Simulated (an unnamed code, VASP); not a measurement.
Two plane-wave programs on AlNi3

```
Al Ni
1.0
     0.34667    2.95192    2.95192
     2.95192    0.34667    2.95192
     2.95192    2.95192    0.34667
Al Ni
1 3
Direct
  0.50000 0.50000 0.50000
  0.25000 0.25000 0.25000
  0.00000 0.00000 0.00000
  0.75000 0.75000 0.75000
```

Alike in both runs: task single point; functional PBEsol; k mesh 14 × 14 × 14; occupations gaussian, width 0.15 eV; no spin polarisation.

|  | VASP | unnamed code |
| --- | --- | --- |
| version | VASP 6.6.1 | unnamed code |
| potentials or method | VASP PAW PBE potentials, release 64 (Al, Ni) | scalar-relativistic, plane waves, PAW |
| plane-wave cutoff (eV) | 520 | 520 |
| valence electrons in the cell | 33 | 57 |

The unnamed code gave:

| Item | Value |
| --- | --- |
| gap on the k mesh at the Fermi level (eV) | none |
| pressure (GPa) | 13.7 |
| traceless stress, the component that is largest in VASP (GPa) | -14.02 |
| rms of the force components (eV/Å) | 0.057 |

Q: What did VASP give for the same quantities?

A: gap on the k mesh at the Fermi level (eV): none; pressure (GPa): 13.8; traceless stress, the component that is largest in VASP (GPa): -13.91; rms of the force components (eV/Å): 0.051.

VASP's potentials were made for PBE, not for PBEsol, and the unnamed code warns of the same on its side. Atom by atom the forces differ by 0.006 eV/Å (rms over components). A gap of «none» marks a metal or a gap that the smearing closes. With one functional, cell and mesh, what is left measures potentials, basis and numerics. VASP's potentials hold 33 valence electrons a cell and the unnamed code's 57, so a difference there can come from the potentials and not from the codes.

Run times:

- unnamed code: 6.3 s of wall time on 4 threads of an AMD EPYC 7R43 (Zen 3), started by `dft run input.yaml --threads 4 --pin off --max-ram 8192MiB --backend cpu --events-out ev --progress --plain --runs-dir out`.

Each time is that of a single run on a shared host, so it is rough. A run may also have computed things that aren't shown. The unnamed code was a development build. These times show the scale of the cost.
